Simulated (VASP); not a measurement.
# Al2O5 (cubic X2O5 type) (Pn-3m) in VASP: single point with PBE

Aim: the single point of Al2O5 (cubic X2O5 type) with PBE.

All numbers are computed with VASP 6.6.1; they aren't measurements. Logs are shortened: lines on timing, memory, paths and dates and some standing lists are left out, and cuts for length are marked.

### Step 1. The cell of the first run

It takes space group Pn-3m (No. 224, cubic). Conventional cell: a = 5.015 Å, b = 5.015 Å, c = 5.015 Å, α = 90.00°, β = 90.00°, γ = 90.00°. Within 2.9 Å of Al (site symmetry -3m) lie 12 O at 2.17 to 2.51 Å. Within 2.9 Å of O (site symmetry -3m) lie 6 O at 2.17 Å and 6 Al at 2.51 Å. O (site symmetry -42m) has 4 Al at 2.17 Å and 8 O at 2.17 to 2.51 Å within 2.9 Å.

### Step 2. Single point, PBE

INCAR reads:

```
SYSTEM = Al2O5
ALGO = Normal ; EDIFF = 1E-6
ENCUT = 600 ; GGA = PE
GGA_COMPAT = .FALSE. ; ISIF = 2
ISMEAR = -1 ; LASPH = .TRUE.
LCHARG = .TRUE. ; LELF = .TRUE.
LREAL = .FALSE. ; LVHAR = .TRUE.
LWAVE = .FALSE. ; NBANDS = 49
NELM = 120 ; PREC = Accurate
SIGMA = 0.06122561905347299
```

KPOINTS reads:

```
k-points
0
G
  11 11 11
  0 0 0
```

POSCAR reads:

```
Al2O5
1.0
    5.0151738831      0.0000000000      0.0000000000
    0.0000000000      5.0151738831      0.0000000000
    0.0000000000      0.0000000000      5.0151738831
Al O
4 10
Direct
    0.0000000000      0.0000000000      0.0000000000
    0.5000000000      0.5000000000      0.0000000000
    0.5000000000      0.0000000000      0.5000000000
    0.0000000000      0.5000000000      0.5000000000
    0.5000000000      0.0000000000      0.0000000000
    0.0000000000      0.5000000000      0.0000000000
    0.0000000000      0.0000000000      0.5000000000
    0.5000000000      0.5000000000      0.5000000000
    0.7500000000      0.7500000000      0.2500000000
    0.7500000000      0.2500000000      0.7500000000
    0.2500000000      0.7500000000      0.7500000000
    0.7500000000      0.2500000000      0.2500000000
    0.2500000000      0.7500000000      0.2500000000
    0.2500000000      0.2500000000      0.7500000000
```

Potentials or basis: VASP PAW PBE potentials, release 64 (Al, O).

Started as:

```console
$ cat potpaw_PBE.64/Al/POTCAR potpaw_PBE.64/O/POTCAR > POTCAR
$ mpirun -np 1 vasp_std > vasp.out
```

OUTCAR:

```text
SYSTEM = Al2O5
   EDIFF = 1E-6
   ENCUT = 600
   GGA = PE
   ISIF = 2
   ISMEAR = -1
   LASPH = .TRUE.
   LREAL = .FALSE.
   NELM = 120
   PREC = Accurate

 ion  position               nearest neighbor table
   1  0.000  0.000  0.000-   9 2.17  10 2.17  11 2.17  12 2.17  13 2.17  14 2.17   5 2.51   6 2.51
                             7 2.51   7 2.51   6 2.51   5 2.51
   2  0.500  0.500  0.000-   9 2.17  10 2.17  11 2.17  12 2.17  13 2.17  14 2.17   5 2.51   6 2.51
                             8 2.51   8 2.51   5 2.51   6 2.51
   3  0.500  0.000  0.500-   9 2.17  10 2.17  11 2.17  12 2.17  13 2.17  14 2.17   5 2.51   7 2.51
                             8 2.51   5 2.51   8 2.51   7 2.51
   4  0.000  0.500  0.500-   9 2.17  10 2.17  11 2.17  12 2.17  13 2.17  14 2.17   6 2.51   7 2.51
                             8 2.51   6 2.51   7 2.51   8 2.51
   5  0.500  0.000  0.000-   1 2.51   2 2.51   3 2.51   3 2.51   2 2.51   1 2.51
   6  0.000  0.500  0.000-   1 2.51   2 2.51   4 2.51   4 2.51   1 2.51   2 2.51
   7  0.000  0.000  0.500-   1 2.51   3 2.51   4 2.51   1 2.51   4 2.51   3 2.51
   8  0.500  0.500  0.500-   2 2.51   3 2.51   4 2.51   2 2.51   3 2.51   4 2.51
   9  0.750  0.750  0.250-   1 2.17   2 2.17   3 2.17   4 2.17
  10  0.750  0.250  0.750-   1 2.17   2 2.17   3 2.17   4 2.17
  11  0.250  0.750  0.750-   1 2.17   2 2.17   3 2.17   4 2.17
  12  0.750  0.250  0.250-   1 2.17   2 2.17   3 2.17   4 2.17
  13  0.250  0.750  0.250-   1 2.17   2 2.17   3 2.17   4 2.17
  14  0.250  0.250  0.750-   1 2.17   2 2.17   3 2.17   4 2.17

  LATTYP: Found a simple cubic cell.
 ALAT       =     5.0151738831

  Lattice vectors:

 A1 = (   5.0151738831,   0.0000000000,   0.0000000000)
 A2 = (   0.0000000000,   5.0151738831,   0.0000000000)
 A3 = (   0.0000000000,   0.0000000000,   5.0151738831)

Analysis of symmetry for initial positions (statically):
=====================================================================
 Subroutine PRICEL returns:
 Original cell was already a primitive cell.

 Routine SETGRP: Setting up the symmetry group for a
 simple cubic supercell.

 Subroutine GETGRP returns: Found 48 space group operations
 (whereof 12 operations were pure point group operations)
 out of a pool of 48 trial point group operations.

The static configuration has the point symmetry D_3d.
 The point group associated with its full space group is O_h .

Analysis of symmetry for dynamics (positions and initial velocities):
=====================================================================
 Subroutine PRICEL returns:
 Original cell was already a primitive cell.

 Routine SETGRP: Setting up the symmetry group for a
 simple cubic supercell.

 Subroutine GETGRP returns: Found 48 space group operations
 (whereof 12 operations were pure point group operations)
 out of a pool of 48 trial point group operations.

The dynamic configuration has the point symmetry D_3d.
 The point group associated with its full space group is O_h .

 Subroutine INISYM returns: Found 48 space group operations
 (whereof 12 operations are pure point group operations),
 and found     1 'primitive' translations

----------------------------------------------------------------------------------------

                                     Primitive cell

  volume of cell :     126.1415

  direct lattice vectors                    reciprocal lattice vectors
     5.015173883  0.000000000  0.000000000     0.199394881  0.000000000  0.000000000
     0.000000000  5.015173883  0.000000000     0.000000000  0.199394881  0.000000000
     0.000000000  0.000000000  5.015173883     0.000000000  0.000000000  0.199394881

  length of vectors
     5.015173883  5.015173883  5.015173883     0.199394881  0.199394881  0.199394881

  position of ions in fractional coordinates (direct lattice)
     0.000000000  0.000000000  0.000000000
     0.500000000  0.500000000  0.000000000
     0.500000000  0.000000000  0.500000000
     0.000000000  0.500000000  0.500000000
     0.500000000  0.000000000  0.000000000
     0.000000000  0.500000000  0.000000000
     0.000000000  0.000000000  0.500000000
     0.500000000  0.500000000  0.500000000
     0.750000000  0.750000000  0.250000000
     0.750000000  0.250000000  0.750000000
[... 33 lines left out ...]
     0.018126807  0.000000000  0.000000000     0.090909091  0.000000000  0.000000000
     0.000000000  0.018126807  0.000000000     0.000000000  0.090909091  0.000000000
     0.000000000  0.000000000  0.018126807     0.000000000  0.000000000  0.090909091

  Length of vectors
     0.018126807  0.018126807  0.018126807

  Shift w.r.t. Gamma in fractional coordinates (k-lattice)
     0.000000000  0.000000000  0.000000000

 Subroutine IBZKPT returns following result:
 ===========================================

 Found     56 irreducible k-points:

 Following reciprocal coordinates:
            Coordinates               Weight
  0.000000  0.000000  0.000000      1.000000
  0.090909  0.000000  0.000000      6.000000
  0.181818  0.000000  0.000000      6.000000
  0.272727  0.000000  0.000000      6.000000
  0.363636  0.000000  0.000000      6.000000
  0.454545  0.000000  0.000000      6.000000
[... 16 lines left out ...]
  0.181818  0.090909  0.090909     24.000000
  0.272727  0.090909  0.090909     24.000000
 [... further k-points ...]
   k-points           NKPTS =     56   k-points in BZ     NKDIM =     56   number of bands    NBANDS=     49
   number of dos      NEDOS =    301   number of ions     NIONS =     14
   total plane-waves  NPLWV =  64000
   dimension x,y,z NGX =    40 NGY =   40 NGZ =   40
   dimension x,y,z NGXF=    80 NGYF=   80 NGZF=   80
   ions per type =               4  10
   NGX,Y,Z   is equivalent  to a cutoff of  13.26, 13.26, 13.26 a.u.
   NGXF,Y,Z  is equivalent  to a cutoff of  26.52, 26.52, 26.52 a.u.
 SYSTEM =  Al2O5
   PREC   = accura    normal or accurate (medium, high low for compatibility)
   ISTART =      0    job   : 0-new  1-cont  2-samecut
   ICHARG =      2    charge: 1-file 2-atom 10-const
   ISPIN  =      1    spin polarized calculation?
   LNONCOLLINEAR =      F non collinear calculations
   LSORBIT =      F    spin-orbit coupling
   LASPH  =      T    aspherical Exc in radial PAW
   ENCUT  =  600.0 eV  44.10 Ry    6.64 a.u.  10.02 10.02 10.02*2*pi/ulx,y,z
   NELM   =    120;   NELMIN=  2; NELMDL= -5     # of ELM steps
   EDIFF  = 0.1E-05   stopping-criterion for ELM
   LREAL  =      F    real-space projection
   EDIFFG = 0.1E-04   stopping-criterion for IOM
   NSW    =      0    number of steps for IOM
   IBRION =     -1    ionic relax: 0-MD 1-quasi-New 2-CG
   NFREE  =      0    steps in history (QN), initial steepest desc. (CG)
   ISIF   =      2    stress and relaxation
   ISYM   =      2    0-nonsym 1-usesym 2-fastsym
   POTIM  = 0.5000    time-step for ionic-motion
   TEBEG  =    0.0;   TEEND  =   0.0 temperature during run
   PSTRESS=    0.0 pullay stress
   NELECT =      72.0000    total number of electrons
   NUPDOWN=      -1.0000    fix difference up-down
   EMIN   =  10.00;   EMAX   =-10.00  energy-range for DOS
   EFERMI =   0.00;   METHOD = LEGACY
   ISMEAR =    -1;   SIGMA  =   0.06  broadening in eV -4-tet -1-fermi 0-gaus
   EFERMI_NEDOS =   21; number of points for ismear=-14 and -15
   IALGO  =     38    algorithm
   IMIX   =      4    mixing-type and parameters
     AMIX     =   0.40;   BMIX     =  1.00
     AMIX_MAG =   1.60;   BMIX_MAG =  1.00
  volume/ion in A,a.u.               =       9.01        60.80
  Fermi-wavevector in a.u.,A,eV,Ry     =   1.358000  2.566247 25.091363  1.844163
  Thomas-Fermi vector in A             =   2.484870
   LORBIT       =      0    0 simple, 1 ext, 2 COOP (PROOUT), +10 PAW based schemes
   GGA     = PE    functional components
   LHFCALC =     F    Hartree Fock is set to
   AEXX    =    0.0000 exact exchange contribution
   IVDW    =     0    specifies the selected vdW correction
   LEPSILON=     F    determine dielectric tensor
   LRPA    =     F    only Hartree local field effects (RPA)
 non-spin polarized calculation
  energy-cutoff  :      600.00
  volume of cell :      126.14
 maximum number of plane-waves:      4236
   NGX = 21   NGY = 21   NGZ = 21

 number of electron      72.0000016 magnetization

 Free energy of the ion-electron system (eV)
  ---------------------------------------------------
  ext. energy  EPLUGINS =         0.00000000
  ---------------------------------------------------
  free energy    TOTEN  =       -67.93522132 eV

  energy without entropy =      -67.71595927  energy(sigma->0) =      -67.82559030

 E-fermi :   6.2408     XC(G=0): -11.5507

 val. band max:        6.2403350685   @ k =   0.3636   0.1818   0.0000
 cond. band min:       6.2449753614   @ k =   0.2727   0.2727   0.0909
 fundamental gap:      0.0046402930
 Fermi energy:         6.2407847320

 k-point     1 :       0.0000    0.0000    0.0000
  band No.  band energies     occupation
      1     -14.6317      2.00000
      2     -12.2615      2.00000
      3     -12.2615      2.00000
      4     -11.4597      2.00000
      5     -11.4597      2.00000
      6     -11.4597      2.00000
[... 1213 lines left out ...]
     47      14.9325      0.00000
     48      15.0001      0.00000

 [... further k-points ...]

 [bands above 48 left out]

------------------------ aborting loop because EDIFF is reached ----------------------------------------

  FORCE on cell =-STRESS in cart. coord.  units (eV):
  Direction    XX          YY          ZZ          XY          YZ          ZX
  --------------------------------------------------------------------------------------
  -------------------------------------------------------------------------------------
  Total       -0.4616322     -0.4616322     -0.4616322     -0.0000000      0.0000000      0.0000000
  in kB       -5.8633894     -5.8633894     -5.8633894     -0.0000000      0.0000000      0.0000000
  external PRESSURE =      -5.8633894 kB  Pullay stress =       0.0000000 kB

 VOLUME and BASIS-vectors are now :
 -----------------------------------------------------------------------------
  energy-cutoff  :      600.00
  volume of cell :      126.14
      direct lattice vectors                 reciprocal lattice vectors
     5.015173883  0.000000000  0.000000000     0.199394881  0.000000000  0.000000000
     0.000000000  5.015173883  0.000000000     0.000000000  0.199394881  0.000000000
     0.000000000  0.000000000  5.015173883     0.000000000  0.000000000  0.199394881

 POSITION                                       TOTAL-FORCE (eV/Angst)
 -----------------------------------------------------------------------------------
      0.00000      0.00000      0.00000        -0.000000      0.000000     -0.000000
      2.50759      2.50759      0.00000        -0.000000      0.000000     -0.000000
      2.50759      0.00000      2.50759        -0.000000      0.000000     -0.000000
      0.00000      2.50759      2.50759        -0.000000      0.000000     -0.000000
      2.50759      0.00000      0.00000        -0.000000      0.000000     -0.000000
      0.00000      2.50759      0.00000        -0.000000      0.000000     -0.000000
      0.00000      0.00000      2.50759        -0.000000      0.000000     -0.000000
      2.50759      2.50759      2.50759        -0.000000      0.000000     -0.000000
      3.76138      3.76138      1.25379         0.000000     -0.000000      0.000000
      3.76138      1.25379      3.76138        -0.000000     -0.000000     -0.000000
      1.25379      3.76138      3.76138         0.000000     -0.000000      0.000000
      3.76138      1.25379      1.25379        -0.000000      0.000000     -0.000000
      1.25379      3.76138      1.25379        -0.000000      0.000000     -0.000000
      1.25379      1.25379      3.76138        -0.000000     -0.000000      0.000000
 -----------------------------------------------------------------------------------
    total drift:                               -0.000000      0.000000      0.000000

  FREE ENERGIE OF THE ION-ELECTRON SYSTEM (eV)
  ---------------------------------------------------
  free  energy   TOTEN  =       -67.9352213228 eV

  energy  without entropy=      -67.7159592703  energy(sigma->0) =      -67.82559030
```

It took 6.2 min on 1 thread of Intel Xeon 8259CL, shared host; peak memory 0.43 GiB.

What came out:

```yaml
Free_energy: -67.9352 eV
Pressure: -0.6 GPa
Band_gap_on_the_k_mesh: zero (bands 36 and 37 overlap by 0.32 eV)
```
